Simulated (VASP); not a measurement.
# SnTe: relaxation of cell and atoms with PBEsol

Crystal: SnTe.

```
CELL_PARAMETERS angstrom
3.14424 3.14424 0.00000
-3.14424 3.14424 0.00000
0.00000 3.14424 3.14424
ATOMIC_POSITIONS crystal
Sn 0.00000 0.00000 0.00000
Te 0.50000 0.50000 0.00000
```

```json
{
 "Program": "VASP 6.6.1",
 "Task": "relaxation of cell and atoms",
 "Functional": "PBEsol",
 "Potentials or basis": "VASP PAW PBE potentials, release 64 (Sn_d, Te)",
 "Cutoff": "500 eV",
 "k mesh": "10 × 10 × 10",
 "Occupations": "gaussian, width 0.01 eV",
 "Spin": "no spin polarisation",
 "Target pressure": "4 GPa",
 "Dipole correction": "no",
 "Further INCAR settings": "ALGO = Normal; EDIFF = 1e-07; IBRION = 2; EDIFFG = -0.002; NSW = 100; ISIF = 3"
}
```

```
Relaxed volume                                             : 28.94 Å³/atom
Relaxed cell                                               : a = 4.342 Å, b = 4.342 Å, c = 4.342 Å, α = 60.00°, β = 60.00°, γ = 90.00°
Space group after relaxing (to 0.1 Å)                      : Fm-3m (No. 225)
Energy change on relaxing (the run minimises the enthalpy) : +25.1 meV/atom
Ionic steps                                                : 14
Pressure after relaxing                                    : 4.0 GPa
Band gap on the k mesh                                     : 0.32 eV
```

Step by step:
| step | energy change (eV) | largest force (eV/Å) | pressure (GPa) | volume (Å³) |
| --- | --- | --- | --- | --- |
| 1 | 0.0000 | 0.0000 | 0.00 | 62.17 |
| 2 | 0.1326 | 0.0000 | 7.01 | 55.45 |
| 3 | 0.0501 | 0.0000 | 4.02 | 57.87 |
| 4 | 0.0480 | 0.0000 | 3.89 | 57.96 |
| 5 | 0.0481 | 0.0000 | 3.90 | 57.95 |
| 6 | 0.0484 | 0.0000 | 3.92 | 57.94 |
| 7 | 0.0484 | 0.0000 | 3.91 | 57.94 |
| 8 | 0.0484 | 0.0000 | 3.91 | 57.94 |
| 9 | 0.0484 | 0.0000 | 3.91 | 57.94 |
| 10 | 0.0485 | 0.0000 | 3.92 | 57.94 |
| 11 | 0.0486 | 0.0000 | 3.93 | 57.93 |
| 12 | 0.0488 | 0.0000 | 3.94 | 57.93 |
| 13 | 0.0493 | 0.0000 | 3.95 | 57.91 |
| 14 | 0.0502 | 0.0000 | 3.99 | 57.87 |

Final structure:
```
Sn Te
1.0
     3.07005    3.07005    0.00000
    -3.07005    3.07005    0.00000
     0.00000    3.07005    3.07005
Sn Te
1 1
Cartesian
  0.0000 0.0000 0.0000
  0.0000 6.1401 3.0700
```

Levels at points of the mesh, in eV from the valence-band top:
```csv
k point,band 8,band 9,band 10,band 11,band 12,band 13
"(0.00, 0.00, 0.00)",-2.25,-2.25,-2.25,3.60,3.60,3.60
"(0.50, 0.00, 0.00)",-1.89,-1.89,0.00,0.32,0.32,0.38
"(0.50, 0.50, 0.00)",-6.08,-4.04,-4.04,1.88,5.41,5.41
```

It took 5.6 min on 1 thread of Intel Xeon 8481C (shared host), peak memory 0.22 GiB.

Caveat: the cell is relaxed towards a set pressure, so the run minimises the enthalpy, not the energy; semilocal functionals underestimate gaps, and a narrow one can read as zero; the PAW data sets were made with another functional, which shifts forces and pressure a little; spin-orbit coupling is left out, which moves the levels of the heavy elements. A k mesh can miss the band edges.
